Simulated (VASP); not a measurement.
Input of a VASP 6.6.1 run:

File INCAR:

```
SYSTEM = HfO2
ALGO = Normal ; EDIFF = 1E-6
ENCUT = 520 ; GGA = CA
ISIF = 2 ; ISMEAR = 0
LASPH = .True. ; LCHARG = .False.
LREAL = .False. ; LWAVE = .False.
NBANDS = 56 ; NELM = 80
PREC = Accurate ; SIGMA = 0.05
```

File KPOINTS:

```
k-points
0
Gamma
  6 6 6
  0 0 0
```

POSCAR

```
HfO2
1.0
    5.2745896656     -0.0098878122      0.0052808235
    0.0098878122     -5.1860429734     -0.1038270400
   -0.0052808235     -0.1038270400     -5.1713075984
Hf O
4 8
Direct
   -0.0151325625      0.5069035445      0.4845024177
    0.5235872934     -0.0159419319      0.4990149460
    0.4737088119      0.4633384847     -0.0295403053
   -0.0027997439      0.0088985330     -0.0160362743
    0.2404129448      0.2775486421      0.3110330803
    0.7398009746      0.7373604031      0.2654406069
    0.7411404612      0.2600739184      0.7162021120
    0.2579680342      0.7614146887      0.7829973240
    0.7790230459      0.7552557693      0.7974751614
    0.2526571462      0.2163623632      0.7265640132
    0.2435681416      0.7813926772      0.2343004921
    0.7660654526      0.2473929077      0.2280464262
```

Potentials or basis: VASP PAW LDA potentials, release 64 (Hf_pv, O).

Launch:

```console
$ cat potpaw_LDA.64/Hf_pv/POTCAR potpaw_LDA.64/O/POTCAR > POTCAR
$ mpirun -np 1 vasp_std > vasp.out
```

Question: What does it give for the band gap on the k mesh?

Answer: 2.88 eV (least direct gap 2.92 eV).

Question: Estimate the pressure.

Answer: -23.4 GPa.

Question: Estimate the largest force.

Answer: 4.360 eV/Å.

Stress tensor (GPa, compression positive):
```
-29.06   0.35  -0.39
  0.35 -22.57  -1.29
 -0.39  -1.29 -18.56
```

Caveat: the cell differs from its parent crystal (atoms moved at random and the cell strained at random); the stress differs along the axes, from -29 to -19 GPa; spin-orbit coupling is left out, which moves the levels of the heavy elements; forces of over 1 eV/Å act on the atoms, so gaps and moduli don't describe the material at rest. A k mesh can miss the band edges.

Timing: the LDA single point behind this (12 atoms in its input) took 19 min on one MPI rank of virtual AMD Turin. The host was shared with other jobs, which can slow a run.
